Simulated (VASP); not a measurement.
Here is a VASP 6.6.1 calculation.

File INCAR:

```
SYSTEM = TiRh3
ALGO     = All            ! electronic algorithm
EDIFF    = 1E-8           ! SCF threshold, eV
ENCUT    = 400            ! plane-wave cutoff, eV
GGA_COMPAT= .FALSE.      
ISEARCH  = 1            
ISIF     = 2              ! what is computed and relaxed
ISMEAR   = -1             ! smearing method
KPAR     = 4            
LASPH    = .TRUE.         ! aspherical terms in the spheres
LCHARG   = .FALSE.        ! write CHGCAR
LEFG     = .TRUE.       
LREAL    = .FALSE.        ! projectors in reciprocal space
LWAVE    = .FALSE.        ! write WAVECAR
NBANDS   = 36             ! bands
NELM     = 300            ! most SCF steps
PREC     = Accurate       ! precision mode
SIGMA    = 0.15           ! smearing width, eV
```

The input KPOINTS:

```
k-points
0
G
  12 12 12
  0 0 0
```

File POSCAR:

```
TiRh3
1.0
    3.7728923154      0.0000000000      0.0000000000
    0.0000000000      3.7728923154      0.0000000000
    0.0000000000      0.0000000000      3.7728923154
Ti Rh
1 3
Direct
    0.0000000000      0.0000000000      0.0000000000
    0.0000000000      0.5000000000      0.5000000000
    0.5000000000      0.0000000000      0.5000000000
    0.5000000000      0.5000000000      0.0000000000
```

Potentials or basis: VASP PAW LDA potentials, release 64 (Ti_sv, Rh_pv).

Run with:

```console
$ cat potpaw_LDA.64/Ti_sv/POTCAR potpaw_LDA.64/Rh_pv/POTCAR > POTCAR
$ mpirun -np 4 vasp_std > vasp.out
```

Q: Estimate the pressure.

A: -0.4 GPa.

Q: Estimate the band gap on the k mesh.

A: Zero (an odd number of electrons rules out a gap without spin polarisation).

Electric field gradients, principal values (V/Å²):
| atom | least | middle | greatest (by size) |
| --- | --- | --- | --- |
| 1 Ti | 0.000 | 0.000 | 0.000 |
| 2 Rh | 19.744 | 19.744 | -39.487 |
| 3 Rh | 19.744 | 19.744 | -39.487 |
| 4 Rh | 19.744 | 19.744 | -39.487 |

Caveat: without QUAD_EFG the Cq values of the log hold for a quadrupole moment of 1 mb, not for the nuclei.

The VASP run behind this (4 atoms in its input) needed 58 s on 4 MPI ranks of Intel Xeon Platinum 8488C (Sapphire Rapids). The host was shared with other jobs.
